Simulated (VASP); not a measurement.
Runs of VASP 6.6.1 on Ca. The structure is that of space group Fd-3m (No. 227), or close to it. The cells are those of the table. 

```tsv
cell	gap on the mesh (eV)	pressure (GPa)
a = 7.272 Å, angles 119.8, 119.8, 90.3°, 6 atoms	none	-0.4
a = 7.342 Å, angles 119.8, 119.8, 90.3°, 6 atoms	none	-0.8
a = 7.201 Å, angles 119.8, 119.8, 90.3°, 6 atoms	none	(b)
a = 7.128 Å, angles 119.8, 119.8, 90.3°, 6 atoms	none	(a)
a = 7.054 Å, angles 119.8, 119.8, 90.3°, 6 atoms	none	1.1
```

Alike in all rows: task single point; level PBE; potentials or basis VASP PAW PBE potentials, release 64 (Ca_sv); no spin polarisation; k mesh 8 × 8 × 8; cutoff (eV) 520; smearing gaussian 0.1 eV.

Question: Estimate the missing entries.

Answer: (a) 0.5; (b) 0.0.

A gap of «none» marks levels without a gap at the run's occupations.

Timing: 5 timed runs behind this (PBE single point; inputs of 6 atoms) took 9.2 to 18 min of wall time each (median 13 min), on one MPI rank of various AMD EPYC and Intel Xeon processors. The hosts were shared, so the times are rough.
